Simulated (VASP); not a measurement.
## CaSe: single point with PBE+U

CaSe:

```
Ca Se
1.0
     0.00000    3.30000    3.30000
     3.30000    0.00000    3.30000
     3.30000    3.30000    0.00000
Ca Se
1 1
Cartesian
  0.0000 0.0000 0.0000
  4.9500 4.9500 4.9500
```

```json
{"Program": "VASP 6.6.1", "Task": "single point", "Functional": "PBE", "Potentials or basis": "VASP PAW PBE potentials, release 64 (Ca_sv, Se)", "Cutoff": "500 eV", "k mesh": "1 × 1 × 1, shifted", "Occupations": "gaussian, width 0.1 eV", "Spin": "no spin polarisation", "Hubbard terms": "Se p U = 5.2 eV", "Dipole correction": "no", "Further INCAR settings": "ALGO = Normal; EDIFF = 1e-06; NBANDS = 15"}
```

```json
{"Pressure": "0.1 GPa"}
```

Levels at points of the mesh, in eV from the Fermi level:
```tsv
k point	band 5	band 6	band 7	band 8	band 9	band 10	band 11	band 12
(0.00, 0.00, 0.50)	-10.90	-1.81	-0.59	-0.59	4.39	4.83	4.83	5.08
```

It took 7 s on 1 thread of Intel Xeon 8259CL (shared host), peak memory 0.2 GiB.

Caveat: the k points lie up to 1.65 Å⁻¹ apart, too coarse for converged energies, forces and pressures.
